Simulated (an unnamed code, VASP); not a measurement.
## Ca2I: VASP beside the unnamed code

INCAR

```
SYSTEM = Ca2I
PREC     = Accurate       ! precision mode
ENCUT    = 520            ! plane-wave cutoff, eV
EDIFF    = 1E-6           ! SCF threshold, eV
ISMEAR   = 0              ! smearing method
SIGMA    = 0.1            ! smearing width, eV
LREAL    = .False.        ! projectors in reciprocal space
LASPH    = .True.         ! aspherical terms in the spheres
NELM     = 60             ! most SCF steps
ALGO     = Normal         ! electronic algorithm
ISIF     = 2              ! what is computed and relaxed
LWAVE    = .False.        ! write WAVECAR
LCHARG   = .False.        ! write CHGCAR
GGA      = PE             ! functional
NBANDS   = 20             ! bands
```

Contents of KPOINTS:

```
regular mesh
0
Gamma
  6 6 6
  0 0 0
```

The input POSCAR:

```
Ca2I
1.0
    1.9026404078      1.0984899516      7.3667356686
   -1.9026404078      1.0984899516      7.3667356686
    0.0000000000     -2.1969799032      7.3667356686
Ca I
2 1
Direct
    0.7484000000      0.7484000000      0.7484000000
    0.5849000000      0.5849000000      0.5849000000
    0.0000000000      0.0000000000      0.0000000000
```

Input for the unnamed code:

```yaml
crystal:
  lattice:
    - [1.9026404078, 1.0984899516, 7.3667356686]
    - [-1.9026404078, 1.0984899516, 7.3667356686]
    - [0.0, -2.1969799032, 7.3667356686]
  atoms:
    - { symbol: Ca, position: [0.7484, 0.7484, 0.7484] }
    - { symbol: Ca, position: [0.5849, 0.5849, 0.5849] }
    - { symbol: I, position: [0.0, 0.0, 0.0] }
basis:
  ecutwfc: 420
kpoints:
  mp_grid: { grid: [6, 6, 6] }
hamiltonian:
  xc: pbe
scf:
  occupations: { method: gaussian, width: 0.1 }
  lower_state_search: "off"
output:
  forces: true
  stress: true
  eigenvalues: true
```

Alike in both runs: task single point; functional PBE; k mesh 6 × 6 × 6; occupations gaussian, width 0.1 eV; no spin polarisation.

|  | VASP | unnamed code |
| --- | --- | --- |
| version | VASP 6.6.1 | unnamed code |
| potentials or method | VASP PAW PBE potentials, release 64 (Ca_sv, I) | scalar-relativistic, plane waves, PAW |
| plane-wave cutoff (eV) | 520 | 420 |
| valence electrons in the cell | 27 | 37 |

|  | VASP | unnamed code | unnamed code less VASP |
| --- | --- | --- | --- |
| gap on the k mesh at the Fermi level (eV) | none | none | - |
| pressure (GPa) | 12.7 | 12.5 | -0.16 |
| traceless stress, the component that is largest in VASP (GPa) | 1.86 | 1.84 | -0.023 |
| rms of the force components (eV/Å) | 1.454 | 1.441 | -0.0127 |

Atom by atom the forces differ by 0.013 eV/Å (rms over components). A gap of «none» marks a metal or a gap that the smearing closes. VASP's potentials hold 27 valence electrons a cell and the unnamed code's 37, so a difference there can come from the potentials and not from the codes.

Neither program's run includes spin-orbit coupling.

Time and hardware:

- unnamed code: 8 s of wall time on 1 thread of an Intel Xeon Platinum 8259CL (Skylake/Cascade Lake), started by `dft run input.yaml --threads 1 --pin off --max-ram 2560MiB --backend cpu --events-out ev --progress --plain --runs-dir out`.

Each run was timed once on a shared host, so it is rough. A time includes anything else that the run computed. The unnamed code was a development build.
